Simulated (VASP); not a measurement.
# SnS (Pnma) in VASP: further runs

Aim: see how the results for SnS move with the level of theory and the settings. Levels: r2SCAN+rVV10, PBE+D4, PBE. Tasks: relaxation of cell and atoms, single point.

Program: VASP 6.6.1. These are calculated values, not measurements. Logs are shortened: lines on timing, memory, paths and dates and some standing lists are left out, and cuts for length are marked.

**What was measured.**

From “Linear dichroism of the optical properties of SnS and SnSe van der Waals crystals”, 2024, arxiv:2409.17412, for a bulk crystal of SnS at 300 K: band gap 1.09 eV (indirect).

How close the calculation comes is told below.

## (1) The cell of the first run

Symmetry: Pnma, No. 62, orthorhombic system. Conventional cell: a = 11.192 Å, b = 4.003 Å, c = 4.255 Å, α = 90.00°, β = 90.00°, γ = 90.00°. Within 3.5 Å of Sn (site symmetry m) lie 6 S at 2.64 to 3.37 Å and 2 Sn at 3.46 Å. Within 3.5 Å of S (site symmetry m) lie 6 Sn at 2.64 to 3.37 Å.

## (2) Relaxation of cell and atoms, r2SCAN+rVV10

The input, POSCAR:

```
SnS
1.0
   11.1924200451      0.0000000000      0.0000000000
    0.0000000000      4.0034842498      0.0000000000
    0.0000000000      0.0000000000      4.2553827389
Sn S
4 4
Direct
    0.1188062245      0.2500000000      0.1094060694
    0.3811937755      0.7500000000      0.6094060694
    0.6188062245      0.2500000000      0.3905939306
    0.8811937755      0.7500000000      0.8905939306
    0.8521793281      0.2500000000      0.4775580052
    0.6478206719      0.7500000000      0.9775580052
    0.3521793281      0.2500000000      0.0224419948
    0.1478206719      0.7500000000      0.5224419948
```

The input, INCAR.step1:

```
PREC = Accurate
ENCUT = 550
ISMEAR = -1
SIGMA = 0.02
LREAL = False
LASPH = True
NELM = 120
GGA = PE
ALGO = Normal
EDIFF = 1E-5
LWAVE = True
LCHARG = False
GGA_COMPAT = False
IBRION = 2
ISIF = 3
EDIFFG = -0.005
NELMIN = 4
NSW = 100
KPAR = 4
```

The input, INCAR.step2:

```
PREC = Accurate
ENCUT = 550
EDIFF = 1E-7
ISMEAR = -1
SIGMA = 0.02
LREAL = False
LASPH = True
NELM = 120
ALGO = Normal
ISIF = 3
LWAVE = False
LCHARG = False
METAGGA = R2SCAN
LMIXTAU = True
LUSE_VDW = True
IVDW_NL = 2
BPARAM = 11.95
CPARAM = 0.0093
IBRION = 2
NSW = 80
EDIFFG = -0.005
ISTART = 1
GGA_COMPAT = False
NELMIN = 4
KPAR = 4
```

The input, KPOINTS:

```
Automatic mesh
0
Gamma
  2 6 6
```

Potentials or basis: VASP PAW PBE potentials, release 64 (Sn_d, S).

Command:

```console
> cat potpaw_PBE.64/Sn_d/POTCAR potpaw_PBE.64/S/POTCAR > POTCAR
> cp INCAR.step1 INCAR
> mpirun -np 4 vasp_std > vasp.out
> cp INCAR.step2 INCAR
> mpirun -np 4 vasp_std > vasp.out
```

OUTCAR:

```text
PREC = Accurate
   ENCUT = 550
   EDIFF = 1E-7
   ISMEAR = -1
   LREAL = False
   LASPH = True
   NELM = 120
   ISIF = 3
   METAGGA = R2SCAN
   IVDW_NL = 2
   BPARAM = 11.95
   IBRION = 2
   NSW = 80
   EDIFFG = -0.005
   ISTART = 1
   NELMIN = 4

 ion  position               nearest neighbor table
   1  0.119  0.250  0.109-   7 2.64   8 2.68   8 2.68   8 3.22   8 3.22   4 3.46   4 3.46
   2  0.381  0.750  0.609-   8 2.64   7 2.68   7 2.68   7 3.22   7 3.22   3 3.46   3 3.46
   3  0.619  0.250  0.391-   5 2.64   6 2.68   6 2.68   6 3.22   6 3.22   2 3.46   2 3.46
   4  0.881  0.750  0.891-   6 2.64   5 2.68   5 2.68   5 3.22   5 3.22   1 3.46   1 3.46
   5  0.852  0.250  0.478-   3 2.64   4 2.68   4 2.68   4 3.22   4 3.22
   6  0.648  0.750  0.978-   4 2.64   3 2.68   3 2.68   3 3.22   3 3.22
   7  0.352  0.250  0.022-   1 2.64   2 2.68   2 2.68   2 3.22   2 3.22
   8  0.148  0.750  0.522-   2 2.64   1 2.68   1 2.68   1 3.22   1 3.22

  LATTYP: Found a simple orthorhombic cell.
 ALAT       =     4.0034842498
 B/A-ratio  =     1.0629198152
 C/A-ratio  =     2.7956698083

  Lattice vectors:

 A1 = (   0.0000000000,   4.0034842498,   0.0000000000)
 A2 = (   0.0000000000,   0.0000000000,   4.2553827389)
 A3 = (  11.1924200451,   0.0000000000,   0.0000000000)

Analysis of symmetry for initial positions (statically):
=====================================================================
 Subroutine PRICEL returns:
 Original cell was already a primitive cell.

 Routine SETGRP: Setting up the symmetry group for a
 simple orthorhombic supercell.

 Subroutine GETGRP returns: Found  8 space group operations
 (whereof  2 operations were pure point group operations)
 out of a pool of  8 trial point group operations.

The static configuration has the point symmetry S_2 .
 The point group associated with its full space group is D_2h.

Analysis of symmetry for dynamics (positions and initial velocities):
=====================================================================
 Subroutine PRICEL returns:
 Original cell was already a primitive cell.

 Routine SETGRP: Setting up the symmetry group for a
 simple orthorhombic supercell.

 Subroutine GETGRP returns: Found  8 space group operations
 (whereof  2 operations were pure point group operations)
 out of a pool of  8 trial point group operations.

The dynamic configuration has the point symmetry S_2 .
 The point group associated with its full space group is D_2h.

 Subroutine INISYM returns: Found  8 space group operations
 (whereof  2 operations are pure point group operations),
 and found     1 'primitive' translations

----------------------------------------------------------------------------------------

                                     Primitive cell

  volume of cell :     190.6781

  direct lattice vectors                    reciprocal lattice vectors
    11.192420045  0.000000000  0.000000000     0.089346182  0.000000000  0.000000000
     0.000000000  4.003484250  0.000000000     0.000000000  0.249782424  0.000000000
     0.000000000  0.000000000  4.255382739     0.000000000  0.000000000  0.234996488

  length of vectors
    11.192420045  4.003484250  4.255382739     0.089346182  0.249782424  0.234996488

  position of ions in fractional coordinates (direct lattice)
     0.118806224  0.250000000  0.109406069
     0.381193776  0.750000000  0.609406069
     0.618806224  0.250000000  0.390593931
     0.881193776  0.750000000  0.890593931
     0.852179328  0.250000000  0.477558005
     0.647820672  0.750000000  0.977558005
     0.352179328  0.250000000  0.022441995
     0.147820672  0.750000000  0.522441995

  ion indices of the primitive-cell ions
   primitive index   ion index
                 1           1
                 2           2
                 3           3
                 4           4
                 5           5
                 6           6
                 7           7
                 8           8

----------------------------------------------------------------------------------------

 KPOINTS: Automatic mesh

Automatic generation of k-mesh.
 Grid dimensions read from file:
 generate k-points for:    2    6    6

 Generating k-lattice:

  Cartesian coordinates                     Fractional coordinates (reciprocal lattice)
     0.044673091  0.000000000  0.000000000     0.500000000  0.000000000  0.000000000
     0.000000000  0.041630404  0.000000000     0.000000000  0.166666667  0.000000000
     0.000000000  0.000000000  0.039166081     0.000000000  0.000000000  0.166666667

  Length of vectors
     0.044673091  0.041630404  0.039166081

  Shift w.r.t. Gamma in fractional coordinates (k-lattice)
     0.000000000  0.000000000  0.000000000

 Subroutine IBZKPT returns following result:
 ===========================================

 Found     32 irreducible k-points:

 Following reciprocal coordinates:
            Coordinates               Weight
  0.000000  0.000000  0.000000      1.000000
  0.500000  0.000000  0.000000      1.000000
  0.000000  0.166667  0.000000      2.000000
  0.500000  0.166667  0.000000      2.000000
  0.000000  0.333333  0.000000      2.000000
  0.500000  0.333333  0.000000      2.000000
[... 16 lines left out ...]
  0.000000  0.500000  0.333333      2.000000
  0.500000  0.500000  0.333333      2.000000
 [... further k-points ...]
   k-points           NKPTS =     32   k-points in BZ     NKDIM =     32   number of bands    NBANDS=     48
   number of dos      NEDOS =    301   number of ions     NIONS =      8
   total plane-waves  NPLWV = 103680
   dimension x,y,z NGX =    90 NGY =   32 NGZ =   36
   dimension x,y,z NGXF=   180 NGYF=   64 NGZF=   72
   ions per type =               4   4
   NGX,Y,Z   is equivalent  to a cutoff of  13.37, 13.29, 14.06 a.u.
   NGXF,Y,Z  is equivalent  to a cutoff of  26.74, 26.58, 28.13 a.u.
 SYSTEM =  unknown system
   PREC   = accura    normal or accurate (medium, high low for compatibility)
   ISTART =      1    job   : 0-new  1-cont  2-samecut
   ICHARG =      0    charge: 1-file 2-atom 10-const
   ISPIN  =      1    spin polarized calculation?
   LNONCOLLINEAR =      F non collinear calculations
   LSORBIT =      F    spin-orbit coupling
   LASPH  =      T    aspherical Exc in radial PAW
   ENCUT  =  550.0 eV  40.42 Ry    6.36 a.u.  21.40  7.66  8.14*2*pi/ulx,y,z
   NELM   =    120;   NELMIN=  4; NELMDL=  0     # of ELM steps
   EDIFF  = 0.1E-06   stopping-criterion for ELM
   LREAL  =      F    real-space projection
   EDIFFG = -.5E-02   stopping-criterion for IOM
   NSW    =     80    number of steps for IOM
   IBRION =      2    ionic relax: 0-MD 1-quasi-New 2-CG
   NFREE  =      1    steps in history (QN), initial steepest desc. (CG)
   ISIF   =      3    stress and relaxation
   ISYM   =      2    0-nonsym 1-usesym 2-fastsym
   POTIM  = 0.5000    time-step for ionic-motion
   TEBEG  =    0.0;   TEEND  =   0.0 temperature during run
   PSTRESS=    0.0 pullay stress
   NELECT =      80.0000    total number of electrons
   NUPDOWN=      -1.0000    fix difference up-down
   EMIN   =  10.00;   EMAX   =-10.00  energy-range for DOS
   EFERMI =   0.00;   METHOD = LEGACY
   ISMEAR =    -1;   SIGMA  =   0.02  broadening in eV -4-tet -1-fermi 0-gaus
   EFERMI_NEDOS =   21; number of points for ismear=-14 and -15
   IALGO  =     38    algorithm
   IMIX   =      4    mixing-type and parameters
     AMIX     =   0.40;   BMIX     =  1.00
     AMIX_MAG =   1.60;   BMIX_MAG =  1.00
  volume/ion in A,a.u.               =      23.83       160.84
  Fermi-wavevector in a.u.,A,eV,Ry     =   1.225569  2.315990 20.436228  1.502020
  Thomas-Fermi vector in A             =   2.360602
   LORBIT       =      0    0 simple, 1 ext, 2 COOP (PROOUT), +10 PAW based schemes
   METAGGA = R2SCAN    functional components
   LHFCALC =     F    Hartree Fock is set to
   AEXX    =    0.0000 exact exchange contribution
   IVDW_NL    =     2    kernel type
   BPARAM     =11.9500
   IVDW    =     0    specifies the selected vdW correction
   LEPSILON=     F    determine dielectric tensor
   LRPA    =     F    only Hartree local field effects (RPA)
 conjugate gradient relaxation of ions
 non-spin polarized calculation
  energy-cutoff  :      550.00
  volume of cell :      190.68
 maximum number of plane-waves:      5616
 NGX is ok and might be reduce to    90

--------------------------------------- Ionic step        1  -------------------------------------------

 number of electron      80.0000019 magnetization

 Free energy of the ion-electron system (eV)
  ---------------------------------------------------
  ext. energy  EPLUGINS =         0.00000000
  ---------------------------------------------------
  free energy    TOTEN  =      -132.85001598 eV

  energy without entropy =     -132.85001598  energy(sigma->0) =     -132.85001598

------------------------ aborting loop because EDIFF is reached ----------------------------------------

  FORCE on cell =-STRESS in cart. coord.  units (eV):
  Direction    XX          YY          ZZ          XY          YZ          ZX
  --------------------------------------------------------------------------------------
  -------------------------------------------------------------------------------------
  Total        0.1524227      0.1352098      0.7185041      0.0000000     -0.0000000      0.0000000
  in kB        1.2807358      1.1361037      6.0372493      0.0000000     -0.0000000      0.0000000
  external PRESSURE =       2.8180296 kB  Pullay stress =       0.0000000 kB
[... 107 lines left out ...]
  FREE ENERGIE OF THE ION-ELECTRON SYSTEM (eV)
  ---------------------------------------------------
  free  energy   TOTEN  =      -132.8818676797 eV

  energy  without entropy=     -132.8818676797  energy(sigma->0) =     -132.88186768

[... ionic steps 4 to 26 ...]

--------------------------------------- Ionic step       27  -------------------------------------------

 number of electron      79.9999995 magnetization

------------------------ aborting loop because EDIFF is reached ----------------------------------------

  FORCE on cell =-STRESS in cart. coord.  units (eV):
  Direction    XX          YY          ZZ          XY          YZ          ZX
  --------------------------------------------------------------------------------------
  -------------------------------------------------------------------------------------
  Total        0.0339130      0.0107285      0.0681645      0.0000000     -0.0000000      0.0000000
  in kB        0.2759890      0.0873103      0.5547338      0.0000000     -0.0000000      0.0000000
  external PRESSURE =       0.3060110 kB  Pullay stress =       0.0000000 kB
[... 69 lines left out ...]
  energy  without entropy=     -132.8963465876  energy(sigma->0) =     -132.89634659

--------------------------------------- Ionic step       29  -------------------------------------------

 number of electron      79.9999992 magnetization

 Free energy of the ion-electron system (eV)
  ---------------------------------------------------
  ext. energy  EPLUGINS =         0.00000000
  ---------------------------------------------------
  free energy    TOTEN  =      -132.89638545 eV

  energy without entropy =     -132.89638545  energy(sigma->0) =     -132.89638545

 E-fermi :   6.3959     XC(G=0): -10.3914

 val. band max:        5.8915214931   @ k =   0.5000   0.0000   0.5000
 cond. band min:       6.9421669554   @ k =   0.0000   0.3333   0.0000
 fundamental gap:      1.0506454623
 Fermi energy:         6.3959497303

 k-point     1 :       0.0000    0.0000    0.0000
  band No.  band energies     occupation
      1     -16.0608      2.00000
      2     -16.0403      2.00000
      3     -16.0328      2.00000
      4     -16.0218      2.00000
      5     -16.0214      2.00000
      6     -16.0164      2.00000
[... 1213 lines left out ...]
     47       9.9728      0.00000
     48       9.9728      0.00000

 [... further k-points ...]
[... 5 lines left out ...]
  --------------------------------------------------------------------------------------
  -------------------------------------------------------------------------------------
  Total       -0.0188470     -0.0027521      0.0197121      0.0000000     -0.0000000      0.0000000
  in kB       -0.1532805     -0.0223822      0.1603162      0.0000000     -0.0000000      0.0000000
  external PRESSURE =      -0.0051155 kB  Pullay stress =       0.0000000 kB
[... 23 lines left out ...]
  FREE ENERGIE OF THE ION-ELECTRON SYSTEM (eV)
  ---------------------------------------------------
  free  energy   TOTEN  =      -132.8963854527 eV

  energy  without entropy=     -132.8963854527  energy(sigma->0) =     -132.89638545

 reached required accuracy - stopping structural energy minimisation
```

Wall time 1.7 h (4 MPI ranks of AMD EPYC 9R45 (Zen 5), shared host); peak memory 0.85 GiB.

What came out:

| Item | Value |
| --- | --- |
| Free energy | -132.8964 eV |
| Relaxed volume | 24.62 Å³/atom |
| Relaxed cell | a = 11.233 Å, b = 3.966 Å, c = 4.422 Å, α = 90.00°, β = 90.00°, γ = 90.00° |
| Space group after relaxing (to 0.1 Å) | Pnma (No. 62) |
| Energy gained by relaxing | 5.8 meV/atom |
| Ionic steps | 29 |
| Pressure after relaxing | 0.0 GPa |
| Largest force after relaxing | 0.003 eV/Å |
| Band gap on the k mesh | 1.05 eV (least direct gap 1.35 eV) |

Forces on the atoms (eV/Å):
```
Sn  -0.002  0.000  0.002
Sn   0.002  0.000  0.002
Sn  -0.002  0.000 -0.002
Sn   0.002  0.000 -0.002
S   -0.001  0.000 -0.003
S    0.001  0.000 -0.003
S   -0.001  0.000  0.003
S    0.001  0.000  0.003
```

Step by step:
| step | energy change (eV) | largest force (eV/Å) | pressure (GPa) | volume (Å³) |
| --- | --- | --- | --- | --- |
| 1 | 0.0000 | 0.1786 | 0.28 | 190.68 |
| 2 | -0.0127 | 0.1477 | 0.18 | 191.84 |
| 3 | -0.0319 | 0.0895 | -0.02 | 195.04 |
| 4 | -0.0333 | 0.0899 | -0.07 | 196.14 |
| 5 | -0.0409 | 0.0430 | 0.01 | 196.88 |
| 6 | -0.0409 | 0.0429 | 0.01 | 196.90 |
| 7 | -0.0427 | 0.0292 | -0.04 | 197.13 |
| 8 | -0.0438 | 0.0265 | -0.11 | 197.42 |
| 9 | -0.0439 | 0.0311 | -0.13 | 197.51 |
| 10 | -0.0442 | 0.0447 | 0.22 | 196.57 |
| 11 | -0.0445 | 0.0340 | 0.08 | 196.94 |
| 12 | -0.0453 | 0.0233 | 0.05 | 197.02 |
| 13 | -0.0458 | 0.0169 | 0.01 | 197.14 |
| 14 | -0.0459 | 0.0116 | -0.07 | 197.25 |
| 15 | -0.0459 | 0.0086 | -0.04 | 197.22 |
| 16 | -0.0460 | 0.0082 | -0.02 | 197.09 |
| 17 | -0.0460 | 0.0077 | 0.02 | 196.87 |
| 18 | -0.0460 | 0.0077 | 0.11 | 196.43 |
| 19 | -0.0461 | 0.0074 | 0.05 | 196.76 |
| 20 | -0.0461 | 0.0066 | 0.04 | 196.75 |
| 21 | -0.0461 | 0.0123 | 0.01 | 196.73 |
| 22 | -0.0462 | 0.0111 | 0.00 | 196.76 |
| 23 | -0.0462 | 0.0079 | 0.00 | 196.84 |
| 24 | -0.0463 | 0.0054 | -0.02 | 197.00 |
| 25 | -0.0463 | 0.0048 | -0.02 | 196.95 |
| 26 | -0.0463 | 0.0054 | 0.01 | 196.91 |
| 27 | -0.0463 | 0.0080 | 0.03 | 196.87 |
| 28 | -0.0463 | 0.0064 | 0.02 | 196.90 |
| 29 | -0.0464 | 0.0033 | 0.00 | 197.00 |

Final structure:
```
CELL_PARAMETERS angstrom
11.23299 0.00000 0.00000
0.00000 3.96628 0.00000
0.00000 0.00000 4.42168
ATOMIC_POSITIONS crystal
Sn 0.11939 0.25000 0.12285
Sn 0.38061 0.75000 0.62285
Sn 0.61939 0.25000 0.37715
Sn 0.88061 0.75000 0.87715
S 0.84948 0.25000 0.48818
S 0.65052 0.75000 0.98818
S 0.34948 0.25000 0.01182
S 0.15052 0.75000 0.51182
```

Caveat: the PAW data sets were made with another functional, which shifts forces and pressure a little; spin-orbit coupling is left out, which moves the levels of the heavy elements.

(Continued in part 2 of 2.)
